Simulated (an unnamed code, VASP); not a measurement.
## C in VASP and in the unnamed code

The input INCAR:

```
SYSTEM = C
  ALGO = Normal
  EDIFF = 1E-6
  EDIFFG = -0.04
  ENCUT = 600
  GGA = PE
  IBRION = 2
  ISIF = 3
  ISMEAR = 0
  LASPH = .True.
  LCHARG = .False.
  LREAL = .False.
  LWAVE = .False.
  NELM = 60
  NSW = 90
  PREC = Accurate
  SIGMA = 0.1
```

The input KPOINTS:

```
k-points
0
Gamma
  8 8 2
  0 0 0
```

POSCAR

```
C
1.0
    1.2178821200     -2.1472972500      0.0000000000
    1.2178821200      2.1472972500      0.0000000000
    0.0000000000      0.0000000000     12.0268275300
C
4
Direct
    0.9546092200      0.0453907800      0.7644568200
    0.0453907800      0.9546092200      0.2644568200
    0.7109705400      0.2890294600      0.7355431800
    0.2890294600      0.7109705400      0.2355431800
```

Input for the unnamed code:

```yaml
crystal:
  lattice:
    - [1.21788212, -2.14729725, 0.0]
    - [1.21788212, 2.14729725, 0.0]
    - [0.0, 0.0, 12.02682753]
  atoms:
    - { symbol: C, position: [0.95460922, 0.04539078, 0.76445682] }
    - { symbol: C, position: [0.04539078, 0.95460922, 0.26445682] }
    - { symbol: C, position: [0.71097054, 0.28902946, 0.73554318] }
    - { symbol: C, position: [0.28902946, 0.71097054, 0.23554318] }
basis:
  ecutwfc: 420
kpoints:
  mp_grid: { grid: [8, 8, 2] }
hamiltonian:
  xc: pbe
scf:
  occupations: { method: gaussian, width: 0.1 }
  lower_state_search: "off"
output:
  forces: true
  stress: true
  eigenvalues: true
relax:
  adjacent_minimum: "off"
  f_tol: 0.04
  max_steps: 70
  cell: { stress_tol: 0.4 }
```

Alike in both runs: task relaxation of cell and atoms; functional PBE; k mesh 8 × 8 × 2; occupations gaussian, width 0.1 eV; no spin polarisation.

|  | VASP | unnamed code |
| --- | --- | --- |
| version | VASP 6.6.1 | unnamed code |
| potentials or method | VASP PAW PBE potentials, release 64 (C) | scalar-relativistic, plane waves, PAW |
| plane-wave cutoff (eV) | 600 | 420 |
| valence electrons in the cell | 16 | 16 |

The unnamed code gave:

```
gap on the k mesh at the Fermi level, each at its own relaxed structure (eV)  : 1.97
relaxed volume (Å³/atom)                                                      : 15.91
relaxed length of the cell vector where the two differ most in proportion (Å) : 12.078
```

Problem. Which values does VASP return?

Solution. gap on the k mesh at the Fermi level, each at its own relaxed structure (eV): 1.96; relaxed volume (Å³/atom): 14.84; relaxed length of the cell vector where the two differ most in proportion (Å): 11.268.

One of these differences is far larger than is usual between the two programs; its cause wasn't traced.

Run times:

- unnamed code: 25 s of wall time on 1 thread of an Intel Xeon at 2.7 GHz, started by `dft run input.yaml --threads 1 --pin off --max-ram 2560MiB --backend cpu --events-out ev --progress --plain --runs-dir out`.

Each time is that of a single run on a shared host, so it is rough. The unnamed code's time covers its whole relaxation, of 8 steps. The unnamed code was a development build.
